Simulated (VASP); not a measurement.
ZnSnP2:

```
Zn P Sn
1.0
    -2.85117    2.85117    5.71736
     2.85117   -2.85117    5.71736
     2.85117    2.85117   -5.71736
Zn P Sn
2 4 2
Direct
  0.00000 0.00000 0.00000
  0.75000 0.25000 0.50000
  0.37500 0.35280 0.47780
  0.10280 0.62500 0.97780
  0.87500 0.89720 0.52220
  0.64720 0.12500 0.02220
  0.50000 0.50000 0.00000
  0.25000 0.75000 0.50000
```

| Property | Result |
| --- | --- |
| Program | VASP 6.6.1 |
| Task | relaxation of cell and atoms |
| Functional | r2SCAN |
| Potentials or basis | VASP PAW PBE potentials, release 64 (Zn, P, Sn_d) |
| Cutoff | 550 eV |
| k mesh | 6 × 6 × 6 |
| Occupations | fermi-dirac, width 0.02 eV |
| Spin | no spin polarisation |

At the start: pressure -2.1 GPa; volume 23.24 Å³/atom.

How do energy, volume and symmetry change on relaxing?

Over 5 steps the energy falls by 4.7 meV/atom and the volume is 22.57 Å³/atom (-2.9 %); space group I-42d (No. 122, to 0.1 Å) before and after.

The path:
```tsv
step	energy change (eV)	largest force (eV/Å)	pressure (GPa)	volume (Å³)
1	0.0000	0.1055	-2.11	185.91
2	-0.0276	0.0507	1.23	177.80
3	-0.0378	0.0052	0.04	180.48
4	-0.0378	0.0074	-0.01	180.58
5	-0.0378	0.0045	-0.01	180.59
```

Final structure:
```
Zn P Sn
1.0
    -2.82379    2.82379    5.66206
     2.82379   -2.82379    5.66206
     2.82379    2.82379   -5.66206
Zn P Sn
2 4 2
Cartesian
  0.0000 0.0000 0.0000
  0.0000 2.8238 2.8310
  1.2901 1.4119 1.4155
  4.2357 1.2901 -1.4155
  1.5337 1.4119 7.0776
  -1.4119 1.5337 4.2465
  0.0000 0.0000 5.6621
  2.8238 0.0000 2.8310
```

Caveat: the PAW data sets were made with another functional, which shifts forces and pressure a little.

Time and hardware: the r2SCAN cell relaxation behind this (8 atoms in its input) took 72 min of wall time on 4 MPI ranks of Intel Xeon Platinum 8259CL (Skylake/Cascade Lake). Command: `mpirun -np 4 vasp_std > vasp.out`. The host was shared, so the time is rough.
